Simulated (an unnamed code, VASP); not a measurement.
## Two plane-wave programs on FeSi

```
Fe Si
1.0
     4.44797    0.00000    0.00000
     0.00000    4.44797    0.00000
     0.00000    0.00000    4.44797
Fe Si
4 4
Direct
  0.13599 0.13599 0.13599
  0.36401 0.86401 0.63599
  0.63599 0.36401 0.86401
  0.86401 0.63599 0.36401
  0.84071 0.84071 0.84071
  0.65929 0.15929 0.34071
  0.34071 0.65929 0.15929
  0.15929 0.34071 0.65929
```

Alike in both runs: task relaxation of cell and atoms; functional PBEsol; k mesh 8 × 8 × 8; occupations gaussian, width 0.01 eV; no spin polarisation.

|  | VASP | unnamed code |
| --- | --- | --- |
| version | VASP 6.6.1 | unnamed code |
| potentials or method | VASP PAW PBE potentials, release 64 (Fe, Si) | scalar-relativistic, plane waves, PAW |
| plane-wave cutoff (eV) | 600 | 420 |
| valence electrons in the cell | 48 | 80 |

VASP gave:

| Property | Result |
| --- | --- |
| gap on the k mesh at the Fermi level, each at its own relaxed structure (eV) | 0.14 |
| relaxed volume (Å³/atom) | 10.69 |
| relaxed length of the cell vector where the two differ most in proportion (Å) | 4.406 |

Task: Which values does the unnamed code return?

Result: gap on the k mesh at the Fermi level, each at its own relaxed structure (eV): 0.15; relaxed volume (Å³/atom): 10.67; relaxed length of the cell vector where the two differ most in proportion (Å): 4.404.

VASP's potentials were made for PBE, not for PBEsol. VASP's potentials hold 48 valence electrons a cell and the unnamed code's 80, so a difference there can come from the potentials and not from the codes.

Run times:

- unnamed code: 62 s of wall time on 2 threads of an Arm Neoverse V1, started by `dft run input.yaml --threads 2 --pin off --max-ram 5120MiB --backend cpu --events-out ev --progress --plain --runs-dir out`.

Each run was timed once on a shared host, so it is rough. The unnamed code's time covers its whole relaxation, of 6 steps. The unnamed code was a development build.
